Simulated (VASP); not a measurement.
## NaVS2: single point with LDA

The system is NaVS2.

```xyz
4
Lattice="1.7242 0.9955 6.1915 -1.7242 0.9955 6.1915 0.0000 -1.9910 6.1915" Properties=species:S:1:pos:R:3 pbc="T T T"
Na    0.0000    0.0000    9.2873
V     0.0000    0.0000    0.0000
S     0.0000    0.0000    4.9107
S     0.0000    0.0000   13.6639
```

```
Program                : VASP 6.6.1
Task                   : single point
Functional             : LDA
Potentials or basis    : VASP PAW LDA potentials, release 64 (Na_pv, V_sv, S)
Cutoff                 : 520 eV
k mesh                 : 11 × 11 × 11
Occupations            : fermi-dirac, width 0.03 eV
Spin                   : no spin polarisation
Dipole correction      : no
Further INCAR settings : ALGO = Normal; EDIFF = 1e-07; NBANDS = 24
```

The pressure is 0.2 GPa and the largest force is 0.408 eV/Å. The band gap on the k mesh is zero (bands 16 and 17 overlap by 0.57 eV).

Forces on the atoms (eV/Å):
```
Na   0.000  0.000  0.000
V    0.000  0.000  0.000
S    0.000  0.000 -0.408
S    0.000  0.000  0.408
```

Stress tensor (GPa, compression positive):
```
-2.68  0.00  0.00
 0.00 -2.68  0.00
 0.00  0.00  5.93
```

Levels at points of the mesh, in eV from the Fermi level:
```csv
k point,band 13,band 14,band 15,band 16,band 17,band 18,band 19,band 20
"(0.00, 0.00, 0.00)",-1.70,-1.06,-1.06,-0.49,-0.49,0.11,2.60,2.60
```

It took 4.4 min on 1 thread of Intel(R) Xeon(R) 6975P-C (Granite Rapids) (shared host), peak memory 0.39 GiB.

Caveat: the run has no spin polarisation. With open d or f shells a metallic result of LDA can be an artefact of self-interaction; +U or a hybrid may open a gap.
